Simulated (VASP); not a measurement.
Wanted: the native input for a VASP 6.6.1 run.

```
Task                   : single point
Functional             : PBEsol
Potentials or basis    : VASP PAW PBE potentials, release 64 (Ta_pv, Si)
Cutoff                 : 520 eV
k mesh                 : 9 × 9 × 1
Occupations            : gaussian, width 0.1 eV
Spin                   : no spin polarisation
Dipole correction      : yes
Further INCAR settings : LREAL = Auto; ALGO = Normal; EDIFF = 1e-06; NBANDS = 72
```

The structure of TaSi2 lies in POSCAR:

```
TaSi2
1.0
    4.7608595375      0.0000000000      0.0000000000
   -2.3804297688      4.1230253033      0.0000000000
    0.0000000000      0.0000000000     25.9263068517
Ta Si
6 12
Direct
    0.5000000000      0.5000000000      0.2892814639
    0.0000000000      0.5000000000      0.3735688783
    0.5000000000      0.0000000000      0.4578562928
    0.5000000000      0.5000000000      0.5421437072
    0.0000000000      0.5000000000      0.6264311217
    0.5000000000      0.0000000000      0.7107185361
    0.1592675431      0.8407324569      0.2892814639
    0.8407324569      0.1592675431      0.2892814639
    0.6814649138      0.8407324569      0.3735688783
    0.3185350862      0.1592675431      0.3735688783
    0.8407324569      0.6814649138      0.4578562928
    0.1592675431      0.3185350862      0.4578562928
    0.1592675431      0.8407324569      0.5421437072
    0.8407324569      0.1592675431      0.5421437072
    0.6814649138      0.8407324569      0.6264311217
    0.3185350862      0.1592675431      0.6264311217
    0.8407324569      0.6814649138      0.7107185361
    0.1592675431      0.3185350862      0.7107185361
```

These files were run (other wordings do the same):

INCAR

```
PREC     = Accurate       # precision mode
ENCUT    = 520            # plane-wave cutoff, eV
EDIFF    = 1E-6           # SCF threshold, eV
ISMEAR   = 0              # smearing method
SIGMA    = 0.1            # smearing width, eV
LREAL    = Auto         
LASPH    = True           # aspherical terms in the spheres
NELM     = 60             # most SCF steps
ALGO     = Normal         # electronic algorithm
ISIF     = 2              # what is computed and relaxed
LWAVE    = False          # write WAVECAR
LCHARG   = True           # write CHGCAR
LDIPOL   = True         
IDIPOL   = 3            
DIPOL    = 0.5 0.5 0.500
GGA      = PS             # functional
LELF     = True           # ELF
LVHAR    = True         
LVACPOTAV= True         
NBANDS   = 72             # bands
```

KPOINTS

```
Automatic mesh
0
Gamma
  9 9 1
```

Potentials or basis: VASP PAW PBE potentials, release 64 (Ta_pv, Si).

Launch:

```console
$ cat potpaw_PBE.64/Ta_pv/POTCAR potpaw_PBE.64/Si/POTCAR > POTCAR
$ mpirun -np 1 vasp_std > vasp.out
```

It gave:

```yaml
Largest_force: 1.282 eV/Å
Band_gap_on_the_k_mesh: zero (bands 57 and 58 overlap by 0.27 eV)
```

Caveat: the PAW data sets were made with another functional, which shifts forces and pressure a little; spin-orbit coupling is left out, which moves the levels of the heavy elements.

Wall time 59 min on 1 thread of Intel(R) Xeon(R) Platinum 8375C CPU @ 2.90GHz (Ice Lake), with other jobs on the host, peak memory 0.89 GiB.
